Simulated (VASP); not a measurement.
Set up this calculation in VASP 6.6.1, as the native input.

| Property | Result |
| --- | --- |
| Task | single point |
| Functional | PBEsol |
| Potentials or basis | VASP PAW PBE potentials, release 64 (Y_sv, N) |
| Cutoff | 600 eV |
| k mesh | 6 × 6 × 4 |
| Occupations | gaussian, width 0.01 eV |
| Spin | no spin polarisation |
| Dipole correction | no |
| Further INCAR settings | ALGO = Normal; EDIFF = 1e-06; NBANDS = 24 |

The structure of YN lies in POSCAR:

```
YN
1.0
    4.0188710598      0.0000000000      0.0000000000
   -2.0094355299      3.4804444323      0.0000000000
    0.0000000000      0.0000000000      4.9042747438
Y N
2 2
Direct
    0.3333333333      0.6666666667      0.2500000000
    0.6666666667      0.3333333333      0.7500000000
    0.6666666667      0.3333333333      0.2500000000
    0.3333333333      0.6666666667      0.7500000000
```

The input as run:

INCAR

```
PREC     = Accurate       # precision mode
ENCUT    = 600            # plane-wave cutoff, eV
EDIFF    = 1E-6           # SCF threshold, eV
ISMEAR   = 0              # smearing method
SIGMA    = 0.01           # smearing width, eV
LREAL    = F              # projectors in reciprocal space
LASPH    = T              # aspherical terms in the spheres
NELM     = 120            # most SCF steps
ALGO     = Normal         # electronic algorithm
ISIF     = 2              # what is computed and relaxed
LWAVE    = F              # write WAVECAR
LCHARG   = F              # write CHGCAR
GGA      = PS             # functional
NBANDS   = 24             # bands
GGA_COMPAT= F
```

KPOINTS

```
Automatic mesh
0
Gamma
  6 6 4
```

Potentials or basis: VASP PAW PBE potentials, release 64 (Y_sv, N).

Run with:

```bash
$ cat potpaw_PBE.64/Y_sv/POTCAR potpaw_PBE.64/N/POTCAR > POTCAR
$ mpirun -np 1 vasp_std > vasp.out
```

It gave:

```yaml
Pressure: -3.2 GPa
Band_gap_on_the_k_mesh: 0.64 eV (least direct gap 0.90 eV)
```

Caveat: the cell stands under tension; semilocal functionals underestimate gaps, and a narrow one can read as zero; the PAW data sets were made with another functional, which shifts forces and pressure a little.

Wall time 40 s on 1 thread of AMD EPYC 7R43 64-Core Processor (Zen 3) (shared host), peak memory 0.19 GiB.
